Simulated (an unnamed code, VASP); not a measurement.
# MnHg: VASP beside the unnamed code

```
Mn Hg
1.0
     3.29855    0.00000    0.00000
     0.00000    3.29855    0.00000
     0.00000    0.00000    3.34815
Mn Hg
1 1
Direct
  0.50000 0.50000 0.50000
  0.00000 0.00000 0.00000
```

Change from the starting cell: z stretched by +1 % at fixed volume.

Alike in both runs: task single point; functional PBE; k mesh 11 × 11 × 11; occupations fermi-dirac, width 0.08 eV; collinear spin.

```csv
,VASP,unnamed code
version,VASP 6.6.1,unnamed code
potentials or method,"VASP PAW PBE potentials, release 64 (Mn_pv, Hg), cutoff 520 eV","all-electron LAPW, scalar-relativistic"
```

The unnamed code gave:

| Quantity | Value |
| --- | --- |
| pressure (GPa) | 0.5 |
| traceless stress, the component that is largest in VASP (GPa) | -0.13 |
| net moment per atom (μB) | 1.96 |
| size of the moment on the site where the two differ most (μB) | 3.94 |

Question: Which values does VASP return?

Answer: Pressure (GPa): 0.9; traceless stress, the component that is largest in VASP (GPa): -0.14; net moment per atom (μB): 1.96; size of the moment on the site where the two differ most (μB): 3.83.

Site moments also hang on the region over which each program counts them. The unnamed code ran all-electron here, and VASP with PAW potentials.

Neither program's run includes spin-orbit coupling.
